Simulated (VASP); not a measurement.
Wanted: the native input for a VASP 6.6.1 run.

```yaml
Task: single point
Functional: PBEsol
Potentials_or_basis: VASP PAW PBE potentials, release 64 (Nb_sv, As)
Cutoff: 520 eV
k_mesh: 11 × 11 × 11
Occupations: fermi-dirac, width 0.05 eV
Spin: no spin polarisation
Dipole_correction: no
Further_INCAR_settings: ALGO = Normal; EDIFF = 1e-06; NBANDS = 26
```

The structure of NbAs lies in POSCAR:

```
NbAs
1.0
   -1.6906186857      1.6906186857      5.7207828749
    1.6906186857     -1.6906186857      5.7207828749
    1.6906186857      1.6906186857     -5.7207828749
Nb As
2 2
Direct
    0.5000000000      0.0000000000      0.5000000000
    0.7500000000      0.7500000000      0.0000000000
    0.9160000000      0.4160000000      0.5000000000
    0.1660000000      0.1660000000      0.0000000000
```

The input as run:

INCAR

```
PREC = Accurate
ENCUT = 520
EDIFF = 1E-6
ISMEAR = -1
SIGMA = 0.05
LREAL = F
LASPH = T
NELM = 100
ALGO = Normal
ISIF = 2
LWAVE = F
LCHARG = F
GGA = PS
NBANDS = 26
```

KPOINTS

```
regular mesh
0
Gamma
  11 11 11
```

Potentials or basis: VASP PAW PBE potentials, release 64 (Nb_sv, As).

Command:

```bash
$ cat potpaw_PBE.64/Nb_sv/POTCAR potpaw_PBE.64/As/POTCAR > POTCAR
$ mpirun -np 1 vasp_std > vasp.out
```

It gave:

The pressure is 9.9 GPa and the largest force is 0.374 eV/Å. The band gap on the k mesh is 0.03 eV (least direct gap 0.09 eV).

Caveat: the cell stands under pressure; the PAW data sets were made with another functional, which shifts forces and pressure a little.

Run time: 3.2 min on 1 thread of Intel(R) Xeon(R) 6975P-C (Granite Rapids), with other jobs on the host, peak memory 0.45 GiB.
